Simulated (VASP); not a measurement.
Crystal: Ge3Cl2.

```
Ge Cl
1.0
     5.63152    0.00000    0.00000
    -2.81576    4.87704    0.00000
     0.00000    0.00000    5.12935
Ge Cl
3 2
Direct
  0.33333 0.66667 0.50000
  0.66667 0.33333 0.50000
  0.00000 0.00000 0.00000
  0.00000 0.00000 0.33917
  0.00000 0.00000 0.66083
```

The cell was generated, and may not be a known phase.

```yaml
Program: VASP 6.6.1
Task: relaxation of cell and atoms
Functional: PBE
Potentials_or_basis: VASP PAW PBE potentials, release 64 (Ge_d, Cl)
Cutoff: 500 eV
k_mesh: 3 × 3 × 3
Occupations: gaussian, width 0.2 eV
Spin: no spin polarisation
```

At the start: pressure 35.8 GPa; volume 28.18 Å³/atom.

**Question.** Where does the relaxation end?

**Answer.** Over 16 steps the energy falls by 3228.2 meV/atom and the volume is 27.93 Å³/atom (-0.9 %); space group P6/mmm (No. 191, to 0.1 Å) before and after.

The path:
| step | energy change (eV) | largest force (eV/Å) | pressure (GPa) | volume (Å³) |
| --- | --- | --- | --- | --- |
| 1 | 0.0000 | 4.9591 | 35.75 | 140.88 |
| 2 | -5.1802 | 0.6122 | -22.47 | 262.18 |
| 3 | -14.4957 | 0.2136 | -2.75 | 205.93 |
| 4 | -14.4975 | 0.1516 | -3.11 | 207.19 |
| 5 | -15.0590 | 0.1868 | -2.90 | 187.60 |
| 6 | -16.0147 | 0.4655 | 3.28 | 134.32 |
| 7 | -16.0225 | 0.1352 | 0.56 | 145.19 |
| 8 | -16.0448 | 0.2619 | 1.60 | 140.30 |
| 9 | -16.0039 | 0.7518 | -2.30 | 141.05 |
| 10 | -16.1004 | 0.5133 | -0.07 | 140.72 |
| 11 | -16.1004 | 0.5062 | -0.02 | 140.71 |
| 12 | -16.1251 | 0.3018 | -0.22 | 140.74 |
| 13 | -16.1389 | 0.0481 | -0.46 | 140.78 |
| 14 | -16.1392 | 0.0075 | -0.50 | 140.78 |
| 15 | -16.1367 | 0.0916 | 0.74 | 137.96 |
| 16 | -16.1410 | 0.0300 | -0.01 | 139.67 |

Final structure:
```yaml
crystal:
  lattice:
    - [4.46082, 0.00000, 0.00000]
    - [-2.23041, 3.86318, 0.00000]
    - [0.00000, 0.00000, 8.10504]
  atoms:
    - { symbol: Ge, position: [0.33333, 0.66667, 0.50000] }
    - { symbol: Ge, position: [0.66667, 0.33333, 0.50000] }
    - { symbol: Ge, position: [0.00000, 0.00000, 0.00000] }
    - { symbol: Cl, position: [0.00000, 0.00000, 0.29441] }
    - { symbol: Cl, position: [0.00000, 0.00000, 0.70559] }
```

Caveat: the k points lie up to 0.54 Å⁻¹ apart in the final cell, too coarse for converged energies and pressures of a metal; a cell axis changed by over 15 % at a fixed basis, so the end point is rough.

Timing: the PBE cell relaxation behind this (5 atoms in its input) took 11 min on one MPI rank of Intel Xeon 8481C. Launch command: `mpirun -np 1 vasp_std > vasp.out`. The host was shared with other jobs.
